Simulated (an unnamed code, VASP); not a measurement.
## Si2P in VASP and in the unnamed code

```
Si P
1.0
     4.26139    0.00000    0.00000
    -2.13070    3.69048    0.00000
     0.00000    0.00000    2.76178
Si P
2 1
Direct
  0.00000 0.00000 0.50000
  0.33333 0.66667 0.00000
  0.66667 0.33333 0.50000
```

Change from the starting cell: species swapped into the In2Bi type (P-6m2, No. 187).

Alike in both runs: functional PBE; k mesh 6 × 6 × 6; occupations gaussian, width 0.1 eV; no spin polarisation.

The unnamed code relaxed the structure, and its values are those at the end. VASP's run is a single point on that final structure, the one shown.

|  | VASP | unnamed code |
| --- | --- | --- |
| version | VASP 6.6.1 | unnamed code |
| potentials or method | VASP PAW PBE potentials, release 64 (Si, P) | scalar-relativistic, plane waves, PAW |
| plane-wave cutoff (eV) | 500 | 420 |
| valence electrons in the cell | 13 | 13 |

```csv
,VASP,unnamed code,unnamed code less VASP
gap on the k mesh at the Fermi level (eV),none,none,-
pressure (GPa),0.0,0.1,+0.09
```

A gap of «none» marks a metal or a gap that the smearing closes. The functional is the same, so the differences come from potentials, cutoffs and numerics.

The k mesh is coarse, so the values compare programs but aren't converged.

Run times:

|  | VASP | unnamed code |
| --- | --- | --- |
| wall time | not given | 18 s |
| run on | 1 core | 1 thread |
| processor | Intel Xeon 8259CL | AMD EPYC 7R43 (Zen 3) |
| launch command | `mpirun -np 1 vasp_std > vasp.out` | `dft run input.yaml --threads 1 --pin off --max-ram 2560MiB --backend cpu --events-out ev --progress --plain --runs-dir out` |

Each run was timed once on a shared host, so it is rough. The unnamed code's time covers its whole relaxation, of 6 steps. The unnamed code was a development build.
